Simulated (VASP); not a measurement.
# Zn12Au in VASP: single point with PBE+D3(BJ)

Aim: the single point of Zn12Au with PBE+D3(BJ).

All numbers are computed with VASP 6.6.1; they aren't measurements. Logs are shortened: lines on timing, memory, paths and dates and some standing lists are left out, and cuts for length are marked.

### Step 1. The cell of the first run

The cell holds a slab with vacuum, 13 atoms: a = 5.320 Å, b = 5.320 Å, c = 16.937 Å, α = 90.00°, β = 90.00°, γ = 60.00°.

### Step 2. Single point, PBE+D3(BJ)

INCAR

```
PREC     = Accurate       # precision mode
ENCUT    = 520            # plane-wave cutoff, eV
EDIFF    = 1E-6           # SCF threshold, eV
ISMEAR   = 0              # smearing method
SIGMA    = 0.1            # smearing width, eV
LREAL    = False          # projectors in reciprocal space
LASPH    = True           # aspherical terms in the spheres
NELM     = 100            # most SCF steps
ALGO     = Normal         # electronic algorithm
ISIF     = 2              # what is computed and relaxed
LWAVE    = False          # write WAVECAR
LCHARG   = False          # write CHGCAR
GGA      = PE             # functional
IVDW     = 12             # dispersion correction
NBANDS   = 90             # bands
```

KPOINTS

```
regular mesh
0
Gamma
  5 5 1
```

POSCAR

```
Zn12Au
1.0
    5.3200000000      0.0000000000      0.0000000000
    2.6600000000      4.6072550000      0.0000000000
    0.0000000000      0.0000000000     16.9369600000
Zn Au
12 1
Direct
    0.0000000000      0.0000000000      0.0590424728
    0.5000000000      0.0000000000      0.0590424728
   -0.0000000543      0.5000001085      0.0590424728
    0.4999999457      0.5000001085      0.0590424728
   -0.1751856483      0.3341058830      0.1988008474
    0.3281180720      0.3360875402      0.1950345280
   -0.1715975108      0.8359687059      0.2021358024
    0.3265312625      0.8322378510      0.1984725712
   -0.0050153352      0.0070378132      0.3457917478
    0.4728641266      0.0179386641      0.3290115227
    0.0060834111      0.4851700199      0.3299693097
    0.4941817882      0.5063420627      0.3419094690
    0.7778423931      0.7958806274      0.4501664407
```

Potentials or basis: VASP PAW PBE potentials, release 64 (Zn, Au).

Started as:

```bash
$ cat potpaw_PBE.64/Zn/POTCAR potpaw_PBE.64/Au/POTCAR > POTCAR
$ mpirun -np 1 vasp_std > vasp.out
```

OUTCAR:

```text
PREC = Accurate
   ENCUT = 520
   EDIFF = 1E-6
   ISMEAR = 0
   LREAL = False
   LASPH = True
   NELM = 100
   ISIF = 2
   GGA = PE
   IVDW = 12
 IVDW          = 12

 ion  position               nearest neighbor table
   1  0.000  0.000  0.059-   4 2.66   3 2.66   2 2.66   2 2.66   3 2.66   4 2.66   8 2.80   5 2.82
                             7 2.87
   2  0.500  0.000  0.059-   3 2.66   4 2.66   1 2.66   1 2.66   4 2.66   3 2.66   6 2.78   8 2.84
                             7 2.86
   3  1.000  0.500  0.059-   2 2.66   1 2.66   4 2.66   4 2.66   1 2.66   2 2.66   6 2.76   5 2.84
                             7 2.88
   4  0.500  0.500  0.059-   1 2.66   2 2.66   3 2.66   3 2.66   2 2.66   1 2.66   6 2.77   5 2.80
                             8 2.81
   5  0.825  0.334  0.199-   6 2.64   7 2.64   8 2.65   8 2.67   7 2.68   6 2.68  11 2.70   4 2.80
                             1 2.82   3 2.84  12 2.86   9 2.91
   6  0.328  0.336  0.195-   8 2.64   5 2.64   7 2.66   7 2.66   5 2.68   8 2.69  10 2.70  11 2.73
                             3 2.76   4 2.77   2 2.78  12 2.93
   7  0.828  0.836  0.202-   8 2.64   5 2.64   6 2.66   6 2.66   5 2.68   8 2.68  11 2.70  10 2.70
                             2 2.86   1 2.87   3 2.88   9 2.89
   8  0.327  0.832  0.198-   6 2.64   7 2.64   5 2.65   5 2.67   7 2.68   6 2.69  10 2.69   1 2.80
                             4 2.81   2 2.84  12 2.86   9 2.93
   9  0.995  0.007  0.346-  10 2.59  11 2.59  13 2.65  12 2.66  12 2.66  11 2.76  10 2.76   7 2.89
                             5 2.91   8 2.93
  10  0.473  0.018  0.329-  11 2.48  13 2.51   9 2.59  12 2.67  12 2.68   8 2.69   7 2.70   6 2.70
                             9 2.76  11 2.84
  11  0.006  0.485  0.330-  10 2.48  13 2.52   9 2.59  12 2.66  12 2.68   5 2.70   7 2.70   6 2.73
                             9 2.76  10 2.84
  12  0.494  0.506  0.342-   9 2.66   9 2.66  11 2.66  10 2.67  10 2.68  11 2.68   8 2.86   5 2.86
                             6 2.93  13 3.22
  13  0.778  0.796  0.450-  10 2.51  11 2.52   9 2.65  12 3.22

  LATTYP: Found a hexagonal cell.
 ALAT       =     5.3199998717
 C/A-ratio  =     3.1836391745

  Lattice vectors:

 A1 = (  -2.6600000000,  -4.6072550000,   0.0000000000)
 A2 = (   5.3200000000,   0.0000000000,   0.0000000000)
 A3 = (   0.0000000000,   0.0000000000,  16.9369600000)

Analysis of symmetry for initial positions (statically):
=====================================================================
 Subroutine PRICEL returns:
 Original cell was already a primitive cell.

 Routine SETGRP: Setting up the symmetry group for a
 hexagonal supercell.

 Subroutine GETGRP returns: Found  1 space group operations
 (whereof  1 operations were pure point group operations)
[... 142 lines left out ...]
   EFERMI_NEDOS =   21; number of points for ismear=-14 and -15
   IALGO  =     38    algorithm
   IMIX   =      4    mixing-type and parameters
     AMIX     =   0.40;   BMIX     =  1.00
     AMIX_MAG =   1.60;   BMIX_MAG =  1.00
  volume/ion in A,a.u.               =      31.93       215.50
  Fermi-wavevector in a.u.,A,eV,Ry     =   1.178842  2.227688 18.907589  1.389669
  Thomas-Fermi vector in A             =   2.315164
   LORBIT       =      0    0 simple, 1 ext, 2 COOP (PROOUT), +10 PAW based schemes
   GGA     = PE    functional components
   LHFCALC =     F    Hartree Fock is set to
   AEXX    =    0.0000 exact exchange contribution
   IVDW    =    12    specifies the selected vdW correction
   LEPSILON=     F    determine dielectric tensor
   LRPA    =     F    only Hartree local field effects (RPA)
 non-spin polarized calculation
 Gauss-broadening in eV      SIGMA  =   0.10
  energy-cutoff  :      520.00
  volume of cell :      415.13
 maximum number of plane-waves:     11196
   NGX = 19   NGY = 19   NGZ = 63

 number of electron     155.0000055 magnetization

 Free energy of the ion-electron system (eV)
  ---------------------------------------------------
  ext. energy  EPLUGINS =         0.00000000
  ---------------------------------------------------
  free energy    TOTEN  =       -14.63372483 eV

  energy without entropy =      -14.60480659  energy(sigma->0) =      -14.61926571

 E-fermi :  -0.3548     XC(G=0):  -6.5411

 val. band max:       -0.3763437115   @ k =   0.4000   0.4000   0.0000
 cond. band min:      -0.3365983745   @ k =  -0.2000   0.4000   0.0000
 fundamental gap:      0.0397453370
 Fermi energy:        -0.3547691569

 k-point     1 :       0.0000    0.0000    0.0000
  band No.  band energies     occupation
      1     -10.6308      2.00000
      2      -9.4151      2.00000
      3      -9.0080      2.00000
      4      -8.8787      2.00000
      5      -8.8660      2.00000
      6      -8.8440      2.00000
[... 1185 lines left out ...]
     88       4.2162      0.00000
     89       4.6725      0.00000
 [bands above 89 left out]

------------------------ aborting loop because EDIFF is reached ----------------------------------------

 Edisp (eV)   -4.06269

 E8    (eV) :    -1.7806

  FORCE on cell =-STRESS in cart. coord.  units (eV):
  Direction    XX          YY          ZZ          XY          YZ          ZX
  --------------------------------------------------------------------------------------
  -------------------------------------------------------------------------------------
  Total      -3.81821    -3.18949     0.15109    -0.55724     0.06763     0.53251
  in kB     -14.73606   -12.30955     0.58311    -2.15063     0.26101     2.05518
  external pressure =       -8.82 kB  Pullay stress =        0.00 kB

 VOLUME and BASIS-vectors are now :
 -----------------------------------------------------------------------------
  energy-cutoff  :      520.00
  volume of cell :      415.13
      direct lattice vectors                 reciprocal lattice vectors
     5.320000000  0.000000000  0.000000000     0.187969925 -0.108524490  0.000000000
     2.660000000  4.607255000  0.000000000     0.000000000  0.217048980  0.000000000
     0.000000000  0.000000000 16.936960000     0.000000000  0.000000000  0.059042473

 POSITION                                       TOTAL-FORCE (eV/Angst)
 -----------------------------------------------------------------------------------
      0.00000      0.00000      1.00000        -0.081521     -0.027727     -0.046551
      2.66000      0.00000      1.00000         0.050845     -0.095387      0.026976
      6.65000      2.30363      1.00000        -0.075182      0.108145      0.017439
      3.99000      2.30363      1.00000         0.038224      0.029935     -0.035551
      5.27673      1.53931      3.36708         0.000141     -0.006587     -0.009855
      2.63958      1.54844      3.30329        -0.000122     -0.004620      0.010877
      6.63078      3.85152      3.42357        -0.000578     -0.005145      0.002981
      3.95090      3.83433      3.36152        -0.001503     -0.002766     -0.007861
      5.31204      0.03243      5.85666         0.009676     -0.000393      0.007307
      2.56335      0.08265      5.57245        -0.020511     -0.012361      0.010044
      1.32292      2.23530      5.58868        -0.016246     -0.020579      0.001167
      3.97592      2.33285      5.79091        -0.008640     -0.010982     -0.031450
      6.25516      3.66682      7.62445         0.105417      0.048468      0.054478
 -----------------------------------------------------------------------------------
    total drift:                                0.001346     -0.002096     -0.008484

  FREE ENERGIE OF THE ION-ELECTRON SYSTEM (eV)
  ---------------------------------------------------
  free  energy   TOTEN  =       -18.6964133487 eV

  energy  without entropy=      -18.6674951079  energy(sigma->0) =      -18.68195423
```

OSZICAR:

```text
N       E                     dE             d eps       ncg     rms          rms(c)
DAV:   1     0.122390543432E+04    0.12239E+04   -0.73156E+04  2340   0.210E+03
DAV:   2     0.140932704378E+03   -0.10830E+04   -0.10459E+04  2340   0.495E+02
DAV:   3    -0.925152523451E+01   -0.15018E+03   -0.14549E+03  2438   0.179E+02
[... 15 lines left out ...]
DAV:  19    -0.146337011999E+02   -0.12764E-04   -0.23366E-06  1680   0.236E-02    0.220E-03
DAV:  20    -0.146337178968E+02   -0.16697E-04   -0.16153E-06  1510   0.108E-02    0.111E-03
DAV:  21    -0.146337226372E+02   -0.47404E-05   -0.78568E-07  1566   0.885E-03    0.956E-04
DAV:  22    -0.146337242952E+02   -0.16580E-05   -0.25344E-07  1534   0.791E-03    0.590E-04
DAV:  23    -0.146337248324E+02   -0.53717E-06   -0.10915E-07  1566   0.388E-03
   1 F= -.18696413E+02 E0= -.18681954E+02  d E =-.289182E-01
```

stdout:

```text
POSCAR found type information on POSCAR ZnAu
 POSCAR found :  2 types and      13 ions
 scaLAPACK will be used
 LDA part: xc-table for (Slater+PW92), standard interpolation
 POSCAR, INCAR and KPOINTS ok, starting setup
 FFT: planning ... GRIDC
 FFT: planning ... GRID_SOFT
 FFT: planning ... GRID
 WAVECAR not read
 entering main loop
```

It took 16 min on 1 thread of Intel Xeon 8481C, shared host; peak memory 0.66 GiB.

What came out:

| Item | Value |
| --- | --- |
| Free energy | -18.6964 eV |
| Largest force | 0.133 eV/Å |
| Band gap on the k mesh | zero (an odd number of electrons rules out a gap without spin polarisation) |
| Dispersion energy per atom | -0.313 eV |

Forces in eV/Å, atoms in the order of the input:
```
Zn  -0.082 -0.028 -0.047
Zn   0.051 -0.095  0.027
Zn  -0.075  0.108  0.017
Zn   0.038  0.030 -0.036
Zn   0.000 -0.007 -0.010
Zn   0.000 -0.005  0.011
Zn  -0.001 -0.005  0.003
Zn  -0.002 -0.003 -0.008
Zn   0.010  0.000  0.007
Zn  -0.021 -0.012  0.010
Zn  -0.016 -0.021  0.001
Zn  -0.009 -0.011 -0.031
Au   0.105  0.048  0.054
```

Caveat: there is no dipole correction, which matters where the two faces differ; spin-orbit coupling is left out, which moves the levels of the heavy elements.

The gap in the log of VASP goes by the Fermi energy; the results here count the filled bands.